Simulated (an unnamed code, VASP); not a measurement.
# Two plane-wave programs on SbAs

```
As Sb
1.0
     3.83000    0.00000    0.00000
    -1.91500    3.31688    0.00000
     0.00000    0.00000   28.00000
As Sb
1 1
Direct
  0.33333 0.66667 0.51745
  0.66667 0.33333 0.48255
```

Alike in both runs: task single point; functional PBE; dispersion D3(BJ); k mesh 9 × 9 × 1; occupations gaussian, width 0.02 eV; no spin polarisation.

```csv
,VASP,unnamed code
version,VASP 6.6.1,unnamed code
potentials or method,"VASP PAW PBE potentials, release 64 (As, Sb), cutoff 400 eV","scalar-relativistic, plane waves, PAW"
valence electrons in the cell,10,30
```

```tsv
	VASP	unnamed code	unnamed code less VASP
rms of the force components (eV/Å)	3.069	3.171	+0.1018
```

Atom by atom the forces differ by 0.102 eV/Å (rms over components). VASP's potentials hold 10 valence electrons a cell and the unnamed code's 30, so a difference there can come from the potentials and not from the codes.

Neither program's run includes spin-orbit coupling.

Time and hardware:

- unnamed code: 7.2 s of wall time on 1 thread of an Intel Xeon Platinum 8375C (Ice Lake), started by `dft run input.yaml --threads 1 --pin off --max-ram 3072MiB --backend cpu --events-out ev --progress --plain --runs-dir out`.

Each time is that of a single run on a shared host, so it is rough. A run may also have computed things that aren't shown. The unnamed code was a development build.
